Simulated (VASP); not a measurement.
# Te (R-3m) in VASP: notebook

Aim: see how the results for Te move with the level of theory and the settings. Levels: PBE, PBE+D3(BJ). Tasks: single point.

All numbers are computed with VASP 6.6.1; they aren't measurements. Logs are shortened: lines on timing, memory, paths and dates and some standing lists are left out, and cuts for length are marked.

## (1) The cell of the first run

It takes space group R-3m (No. 166, trigonal). Conventional cell: a = 4.467 Å, b = 4.467 Å, c = 5.374 Å, α = 90.00°, β = 90.00°, γ = 120.00°. Te (site symmetry -3m) has 6 Te at 3.14 Å within 4.1 Å.

## (2) Single point, PBE

The input, INCAR:

```
PREC = Accurate
ENCUT = 500
EDIFF = 1E-6
ISMEAR = -5
SIGMA = 0.15
LREAL = F
LASPH = T
NELM = 120
ALGO = Normal
ISIF = 2
LWAVE = F
LCHARG = F
GGA = PE
NBANDS = 9
GGA_COMPAT = F
```

The input, KPOINTS:

```
regular mesh
0
Gamma
  15 15 15
```

The input, POSCAR:

```
Te
1.0
    2.2336857436      1.2896190654      1.7914068831
   -2.2336857436      1.2896190654      1.7914068831
    0.0000000000     -2.5792381307      1.7914068831
Te
1
Direct
    0.5000000000      0.5000000000      0.5000000000
```

Potentials or basis: VASP PAW PBE potentials, release 64 (Te).

The run is started by

```
cat potpaw_PBE.64/Te/POTCAR > POTCAR
mpirun -np 1 vasp_std > vasp.out
```

OUTCAR:

```text
PREC = Accurate
   ENCUT = 500
   EDIFF = 1E-6
   ISMEAR = -5
   LREAL = F
   LASPH = T
   NELM = 120
   ISIF = 2
   GGA = PE

 ion  position               nearest neighbor table
   1  0.500  0.500  0.500-

  LATTYP: Found a trigonal (rhomboedric) cell.
 ALAT       =     3.1403197219
 COS(alpha) =    -0.0118739304

  Lattice vectors:

 A1 = (   2.2336857436,   1.2896190654,   1.7914068831)
 A2 = (  -2.2336857436,   1.2896190654,   1.7914068831)
 A3 = (   0.0000000000,  -2.5792381307,   1.7914068831)

Analysis of symmetry for initial positions (statically):
=====================================================================
 Subroutine PRICEL returns:
 Original cell was already a primitive cell.

 Routine SETGRP: Setting up the symmetry group for a
 trigonal (rhombohedral) supercell.

 Subroutine GETGRP returns: Found 12 space group operations
 (whereof 12 operations were pure point group operations)
 out of a pool of 12 trial point group operations.

The static configuration has the point symmetry D_3d.

Analysis of symmetry for dynamics (positions and initial velocities):
=====================================================================
 Subroutine PRICEL returns:
 Original cell was already a primitive cell.

 Routine SETGRP: Setting up the symmetry group for a
 trigonal (rhombohedral) supercell.

 Subroutine GETGRP returns: Found 12 space group operations
 (whereof 12 operations were pure point group operations)
 out of a pool of 12 trial point group operations.

The dynamic configuration has the point symmetry D_3d.

 Subroutine INISYM returns: Found 12 space group operations
 (whereof 12 operations are pure point group operations),
 and found     1 'primitive' translations

----------------------------------------------------------------------------------------

                                     Primitive cell

  volume of cell :      30.9620

  direct lattice vectors                    reciprocal lattice vectors
     2.233685744  1.289619065  1.791406883     0.223845275  0.129237130  0.186073491
    -2.233685744  1.289619065  1.791406883    -0.223845275  0.129237130  0.186073491
     0.000000000 -2.579238131  1.791406883     0.000000000 -0.258474260  0.186073491

  length of vectors
     3.140319722  3.140319722  3.140319722     0.318484359  0.318484359  0.318484359

  position of ions in fractional coordinates (direct lattice)
     0.500000000  0.500000000  0.500000000

  ion indices of the primitive-cell ions
   primitive index   ion index
                 1           1

----------------------------------------------------------------------------------------

 KPOINTS: regular mesh

Automatic generation of k-mesh.
 Grid dimensions read from file:
 generate k-points for:   15   15   15

 Generating k-lattice:

  Cartesian coordinates                     Fractional coordinates (reciprocal lattice)
     0.014923018  0.008615809  0.012404899     0.066666667  0.000000000 -0.000000000
    -0.014923018  0.008615809  0.012404899     0.000000000  0.066666667 -0.000000000
     0.000000000 -0.017231617  0.012404899    -0.000000000 -0.000000000  0.066666667

  Length of vectors
     0.021232291  0.021232291  0.021232291

  Shift w.r.t. Gamma in fractional coordinates (k-lattice)
     0.000000000  0.000000000  0.000000000

 TETIRR: Found   5029 inequivalent tetrahedra from    20250

 Subroutine IBZKPT returns following result:
 ===========================================

 Found    344 irreducible k-points:

 Following reciprocal coordinates:
            Coordinates               Weight
  0.000000  0.000000  0.000000      1.000000
  0.066667 -0.000000  0.000000      6.000000
  0.133333 -0.000000  0.000000      6.000000
  0.200000 -0.000000  0.000000      6.000000
  0.266667 -0.000000  0.000000      6.000000
  0.333333  0.000000  0.000000      6.000000
[... 16 lines left out ...]
  0.133333  0.133333  0.000000      6.000000
  0.200000  0.133333  0.000000     12.000000
 [... further k-points ...]
   k-points           NKPTS =    344   k-points in BZ     NKDIM =    344   number of bands    NBANDS=      9
   number of dos      NEDOS =    301   number of ions     NIONS =      1
   total plane-waves  NPLWV =  13824
   dimension x,y,z NGX =    24 NGY =   24 NGZ =   24
   dimension x,y,z NGXF=    48 NGYF=   48 NGZF=   48
   ions per type =               1
   NGX,Y,Z   is equivalent  to a cutoff of  12.71, 12.71, 12.71 a.u.
   NGXF,Y,Z  is equivalent  to a cutoff of  25.41, 25.41, 25.41 a.u.
 SYSTEM =  unknown system
   PREC   = accura    normal or accurate (medium, high low for compatibility)
   ISTART =      0    job   : 0-new  1-cont  2-samecut
   ICHARG =      2    charge: 1-file 2-atom 10-const
   ISPIN  =      1    spin polarized calculation?
   LNONCOLLINEAR =      F non collinear calculations
   LSORBIT =      F    spin-orbit coupling
   LASPH  =      T    aspherical Exc in radial PAW
   ENCUT  =  500.0 eV  36.75 Ry    6.06 a.u.   5.73  5.73  5.73*2*pi/ulx,y,z
   NELM   =    120;   NELMIN=  2; NELMDL= -5     # of ELM steps
   EDIFF  = 0.1E-05   stopping-criterion for ELM
   LREAL  =      F    real-space projection
   EDIFFG = 0.1E-04   stopping-criterion for IOM
   NSW    =      0    number of steps for IOM
   IBRION =     -1    ionic relax: 0-MD 1-quasi-New 2-CG
   NFREE  =      0    steps in history (QN), initial steepest desc. (CG)
   ISIF   =      2    stress and relaxation
   ISYM   =      2    0-nonsym 1-usesym 2-fastsym
   POTIM  = 0.5000    time-step for ionic-motion
   TEBEG  =    0.0;   TEEND  =   0.0 temperature during run
   PSTRESS=    0.0 pullay stress
   NELECT =       6.0000    total number of electrons
   NUPDOWN=      -1.0000    fix difference up-down
   EMIN   =  10.00;   EMAX   =-10.00  energy-range for DOS
   EFERMI =   0.00;   METHOD = LEGACY
   ISMEAR =    -5;   SIGMA  =   0.15  broadening in eV -4-tet -1-fermi 0-gaus
   EFERMI_NEDOS =   21; number of points for ismear=-14 and -15
   IALGO  =     38    algorithm
   IMIX   =      4    mixing-type and parameters
     AMIX     =   0.40;   BMIX     =  1.00
     AMIX_MAG =   1.60;   BMIX_MAG =  1.00
  volume/ion in A,a.u.               =      30.96       208.94
  Fermi-wavevector in a.u.,A,eV,Ry     =   0.947361  1.790253 12.211136  0.897493
  Thomas-Fermi vector in A             =   2.075447
   LORBIT       =      0    0 simple, 1 ext, 2 COOP (PROOUT), +10 PAW based schemes
   GGA     = PE    functional components
   LHFCALC =     F    Hartree Fock is set to
   AEXX    =    0.0000 exact exchange contribution
   IVDW    =     0    specifies the selected vdW correction
   LEPSILON=     F    determine dielectric tensor
   LRPA    =     F    only Hartree local field effects (RPA)
 non-spin polarized calculation
 Fermi weights with tetrahedron method with Bloechl corrections
  energy-cutoff  :      500.00
  volume of cell :       30.96
 maximum number of plane-waves:       803
   NGX = 11   NGY = 11   NGZ = 11

 number of electron       5.9999999 magnetization

 Free energy of the ion-electron system (eV)
  ---------------------------------------------------
  ext. energy  EPLUGINS =         0.00000000
  ---------------------------------------------------
  free energy    TOTEN  =        -3.08376380 eV

  energy without entropy =       -3.08376380  energy(sigma->0) =       -3.08376380

 E-fermi :   7.1894     XC(G=0):  -9.5191

 val. band max:        7.2996735062   @ k =  -0.2667   0.1333   0.1333
 cond. band min:       6.8522032552   @ k =   0.1333   0.1333   0.1333
 fundamental gap:     -0.4474702509
 Fermi energy:         7.1893851155

 k-point     1 :       0.0000    0.0000    0.0000
  band No.  band energies     occupation
      1      -6.8644      2.00000
      2       8.3646      0.00000
      3       8.4474      0.00000
      4       8.4474      0.00000
      5      13.1450      0.00000
      6      13.1450      0.00000
      7      13.8865      0.00000
      8      24.9351      0.00000
      9      24.9781      0.00000

 k-point     2 :       0.0667   -0.0000    0.0000
  band No.  band energies     occupation
      1      -6.8084      2.00000
      2       7.7472      0.15738
      3       8.4452      0.00000
      4       8.4986      0.00000
      5      13.1954      0.00000
      6      13.5263      0.00000
      7      14.3402      0.00000
      8      23.7849      0.00000
      9      23.8133      0.00000

 k-point     3 :       0.1333   -0.0000    0.0000
  band No.  band energies     occupation
      1      -6.6426      2.00000
      2       6.3790      2.00390
      3       8.5929      0.00000
      4       8.6478      0.00000
      5      13.3453      0.00000
      6      13.8244      0.00000
      7      15.8966      0.00000
      8      22.3957      0.00000
      9      22.4265      0.00000

 k-point     4 :       0.2000   -0.0000    0.0000
  band No.  band energies     occupation
      1      -6.3756      2.00000
      2       4.8993      2.00000
      3       8.8264      0.00000
      4       8.8818      0.00000
      5      13.5899      0.00000
      6      14.1380      0.00000
      7      17.8203      0.00000
      8      21.1003      0.00000
      9      21.1304      0.00000
[... 205 lines left out ...]
 k-point    22 :      -0.0667    0.0667    0.0000
  band No.  band energies     occupation
      1      -6.7533      2.00000
      2       7.7601      0.28469
      3       7.8637     -0.01418
      4       8.5230      0.00000
      5      13.3913      0.00000
      6      13.9814      0.00000
      7      14.5365      0.00000
      8      22.5739      0.00000
      9      23.8480      0.00000

 k-point    23 :       0.1333    0.1333    0.0000
  band No.  band energies     occupation
      1      -6.4167      2.00000
      2       6.5178      2.00250
      3       6.6075      1.61480
      4       8.8234      0.00000
      5      13.7863      0.00000
      6      15.9068      0.00000
      7      16.2108      0.00000
      8      20.2352      0.00000
      9      22.4959      0.00000

 k-point    24 :       0.2000    0.1333    0.0000
  band No.  band energies     occupation
      1      -6.1478      2.00000
      2       5.0839      2.00000
      3       6.8023      1.63312
      4       9.0581      0.00000
      5      14.0578      0.00000
      6      16.2037      0.00000
      7      17.6672      0.00000
      8      19.3141      0.00000
      9      21.2805      0.00000

 [... further k-points ...]
[... 5 lines left out ...]
  --------------------------------------------------------------------------------------
  -------------------------------------------------------------------------------------
  Total        0.6018743      0.6018743      0.6008426      0.0000000      0.0000000      0.0000000
  in kB       31.1449322     31.1449322     31.0915446      0.0000000      0.0000000      0.0000000
  external PRESSURE =      31.1271364 kB  Pullay stress =       0.0000000 kB

 VOLUME and BASIS-vectors are now :
 -----------------------------------------------------------------------------
  energy-cutoff  :      500.00
  volume of cell :       30.96
      direct lattice vectors                 reciprocal lattice vectors
     2.233685744  1.289619065  1.791406883     0.223845275  0.129237130  0.186073491
    -2.233685744  1.289619065  1.791406883    -0.223845275  0.129237130  0.186073491
     0.000000000 -2.579238131  1.791406883     0.000000000 -0.258474260  0.186073491

 POSITION                                       TOTAL-FORCE (eV/Angst)
 -----------------------------------------------------------------------------------
      0.00000      0.00000      2.68711         0.000000      0.000000     -0.000000
 -----------------------------------------------------------------------------------
    total drift:                                0.000000      0.000000     -0.000000

  FREE ENERGIE OF THE ION-ELECTRON SYSTEM (eV)
  ---------------------------------------------------
  free  energy   TOTEN  =        -3.0837638043 eV

  energy  without entropy=       -3.0837638043  energy(sigma->0) =       -3.08376380
```

Run time: 32 s. Hardware: 1 thread of Intel Xeon 8259CL, shared host; peak memory 0.21 GiB.

Results:

```
Free energy            : -3.0838 eV
Pressure               : 3.1 GPa
Band gap on the k mesh : zero (bands 3 and 4 overlap by 5.73 eV)
```

Levels at points of the mesh, in eV from the Fermi level:
```tsv
k point	band 1	band 2	band 3	band 4	band 5	band 6	band 7
(0.00, 0.00, 0.00)	-14.05	1.18	1.26	1.26	5.96	5.96	6.70
```

Caveat: the cell stands under pressure; spin-orbit coupling is left out, which moves the levels of the heavy elements; tetrahedron occupations give inexact forces and stress in metals.

## (3) Single point, PBE+D3(BJ)

The input, INCAR:

```
SYSTEM = Te
PREC = Accurate
ENCUT = 500
EDIFF = 1E-6
ISMEAR = 0
SIGMA = 0.15
LREAL = .False.
LASPH = .True.
NELM = 120
ALGO = Normal
ISIF = 2
LWAVE = .False.
LCHARG = .False.
GGA = PE
IVDW = 12
NBANDS = 9
GGA_COMPAT = .False.
```

The input, KPOINTS:

```
Automatic mesh
0
Gamma
  15 15 15
  0 0 0
```

The input, POSCAR:

```
Te
1.0
    2.2138621787      1.2781739248      1.8236320720
   -2.2138621787      1.2781739248      1.8236320720
    0.0000000000     -2.5563478496      1.8236320720
Te
1
Direct
    0.5000000000      0.5000000000      0.5000000000
```

Potentials or basis: VASP PAW PBE potentials, release 64 (Te).

The run is started by

```
cat potpaw_PBE.64/Te/POTCAR > POTCAR
mpirun -np 1 vasp_std > vasp.out
```

OUTCAR:

```text
SYSTEM = Te
   PREC = Accurate
   ENCUT = 500
   EDIFF = 1E-6
   ISMEAR = 0
   LREAL = .False.
   LASPH = .True.
   NELM = 120
   ISIF = 2
   GGA = PE
   IVDW = 12
 IVDW          = 12

 ion  position               nearest neighbor table
   1  0.500  0.500  0.500-

  LATTYP: Found a trigonal (rhomboedric) cell.
 ALAT       =     3.1401509936
 COS(alpha) =     0.0058999528

  Lattice vectors:

 A1 = (   2.2138621787,   1.2781739248,   1.8236320720)
 A2 = (  -2.2138621787,   1.2781739248,   1.8236320720)
 A3 = (   0.0000000000,  -2.5563478496,   1.8236320720)

Analysis of symmetry for initial positions (statically):
=====================================================================
 Subroutine PRICEL returns:
 Original cell was already a primitive cell.

 Routine SETGRP: Setting up the symmetry group for a
 trigonal (rhombohedral) supercell.

 Subroutine GETGRP returns: Found 12 space group operations
 (whereof 12 operations were pure point group operations)
 out of a pool of 12 trial point group operations.

The static configuration has the point symmetry D_3d.

Analysis of symmetry for dynamics (positions and initial velocities):
=====================================================================
 Subroutine PRICEL returns:
 Original cell was already a primitive cell.

 Routine SETGRP: Setting up the symmetry group for a
 trigonal (rhombohedral) supercell.

 Subroutine GETGRP returns: Found 12 space group operations
 (whereof 12 operations were pure point group operations)
 out of a pool of 12 trial point group operations.

The dynamic configuration has the point symmetry D_3d.

 Subroutine INISYM returns: Found 12 space group operations
 (whereof 12 operations are pure point group operations),
 and found     1 'primitive' translations

----------------------------------------------------------------------------------------

[... 112 lines left out ...]
  Fermi-wavevector in a.u.,A,eV,Ry     =   0.947361  1.790253 12.211136  0.897493
  Thomas-Fermi vector in A             =   2.075447
   LORBIT       =      0    0 simple, 1 ext, 2 COOP (PROOUT), +10 PAW based schemes
   GGA     = PE    functional components
   LHFCALC =     F    Hartree Fock is set to
   AEXX    =    0.0000 exact exchange contribution
   IVDW    =    12    specifies the selected vdW correction
   LEPSILON=     F    determine dielectric tensor
   LRPA    =     F    only Hartree local field effects (RPA)
 non-spin polarized calculation
 Gauss-broadening in eV      SIGMA  =   0.15
  energy-cutoff  :      500.00
  volume of cell :       30.96
 maximum number of plane-waves:       806
   NGX = 11   NGY = 11   NGZ = 11

 number of electron       5.9999999 magnetization

 Free energy of the ion-electron system (eV)
  ---------------------------------------------------
  ext. energy  EPLUGINS =         0.00000000
  ---------------------------------------------------
  free energy    TOTEN  =        -3.09251747 eV

  energy without entropy =       -3.08679184  energy(sigma->0) =       -3.08965465

 E-fermi :   7.1723     XC(G=0):  -9.5204

 val. band max:        7.1436443417   @ k =  -0.3333  -0.3333   0.2000
 cond. band min:       7.1754897075   @ k =  -0.2667   0.4000   0.2000
 fundamental gap:      0.0318453658
 Fermi energy:         7.1723204828

 k-point     1 :       0.0000    0.0000    0.0000
  band No.  band energies     occupation
      1      -6.8662      2.00000
      2       8.4042      0.00000
      3       8.4042      0.00000
      4       8.4447      0.00000
      5      13.1423      0.00000
      6      13.1423      0.00000
      7      13.8826      0.00000
      8      24.9620      0.00000
      9      24.9639      0.00000
[... 265 lines left out ...]
 k-point    24 :       0.2000    0.1333    0.0000
  band No.  band energies     occupation
      1      -6.1578      2.00000
      2       5.1194      2.00000
      3       6.8594      1.99683
      4       9.0509      0.00000
      5      14.0420      0.00000
      6      16.0979      0.00000
      7      17.5187      0.00000
      8      19.1191      0.00000
      9      21.3339      0.00000

 [... further k-points ...]

------------------------ aborting loop because EDIFF is reached ----------------------------------------

 Edisp (eV)   -0.47434

 E8    (eV) :    -0.2179

  FORCE on cell =-STRESS in cart. coord.  units (eV):
  Direction    XX          YY          ZZ          XY          YZ          ZX
  --------------------------------------------------------------------------------------
  -------------------------------------------------------------------------------------
  Total       0.11069     0.11069     0.11767     0.00000     0.00000     0.00000
  in kB       5.72801     5.72801     6.08904     0.00000     0.00000     0.00000
  external pressure =        5.85 kB  Pullay stress =        0.00 kB

 VOLUME and BASIS-vectors are now :
 -----------------------------------------------------------------------------
  energy-cutoff  :      500.00
  volume of cell :       30.96
      direct lattice vectors                 reciprocal lattice vectors
     2.213862179  1.278173925  1.823632072     0.225849651  0.130394357  0.182785409
    -2.213862179  1.278173925  1.823632072    -0.225849651  0.130394357  0.182785409
     0.000000000 -2.556347850  1.823632072     0.000000000 -0.260788713  0.182785409

 POSITION                                       TOTAL-FORCE (eV/Angst)
 -----------------------------------------------------------------------------------
      0.00000      0.00000      2.73545         0.000000      0.000000     -0.000000
 -----------------------------------------------------------------------------------
    total drift:                                0.000000      0.000000     -0.000000

  FREE ENERGIE OF THE ION-ELECTRON SYSTEM (eV)
  ---------------------------------------------------
  free  energy   TOTEN  =        -3.5668559807 eV

  energy  without entropy=       -3.5611303478  energy(sigma->0) =       -3.56399316
```

It took 18 s on 1 thread of Intel Xeon 8259CL, shared host; peak memory 0.21 GiB.

What came out:

```yaml
Free_energy: -3.5669 eV
Pressure: 0.6 GPa
Band_gap_on_the_k_mesh: zero (bands 3 and 4 overlap by 5.83 eV)
Dispersion_energy_per_atom: -0.474 eV
```

Caveat: three body term missing; spin-orbit coupling is left out, which moves the levels of the heavy elements.

The gap in the log of VASP goes by the Fermi energy; the results here count the filled bands.